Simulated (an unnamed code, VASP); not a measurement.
## Two plane-wave programs on Na4H

```
CELL_PARAMETERS angstrom
7.26651 0.00000 0.00000
-2.42217 6.85093 0.00000
0.00000 0.00000 20.96654
ATOMIC_POSITIONS crystal
Na 0.25000 0.25000 0.19078
Na 0.25000 0.75000 0.19078
Na 0.75000 0.25000 0.19078
Na 0.75000 0.75000 0.19078
Na 0.00000 0.00000 0.33227
Na 0.00000 0.50000 0.33227
Na 0.50000 0.00000 0.33227
Na 0.50000 0.50000 0.33227
H 0.06380 0.33333 0.41478
H 0.26954 0.33333 0.41478
```

Alike in both runs: task single point; functional PBE; k mesh 4 × 4 × 1; occupations gaussian, width 0.1 eV; no spin polarisation.

```csv
,VASP,unnamed code
version,VASP 6.6.1,unnamed code
potentials or method,"VASP PAW PBE potentials, release 64 (Na_pv, H)","scalar-relativistic, plane waves, PAW"
plane-wave cutoff (eV),400,420
valence electrons in the cell,58,74
```

```csv
,VASP,unnamed code,unnamed code less VASP
gap on the k mesh at the Fermi level (eV),none,none,-
rms of the force components (eV/Å),0.337,0.337,+0.0007
```

Atom by atom the forces differ by 0.001 eV/Å (rms over components). A gap of «none» marks a metal or a gap that the smearing closes. With one functional, cell and mesh, what is left measures potentials, basis and numerics. VASP's potentials hold 58 valence electrons a cell and the unnamed code's 74, so a difference there can come from the potentials and not from the codes.

Cost of the runs:

- unnamed code: 24 s of wall time on 1 thread of an AMD EPYC 7R43 (Zen 3), started by `dft run input.yaml --threads 1 --pin off --max-ram 3072MiB --backend cpu --events-out ev --progress --plain --runs-dir out`.

Each time is that of a single run on a shared host, so it is rough. A time includes anything else that the run computed. The unnamed code was a development build. These times show the scale of the cost.
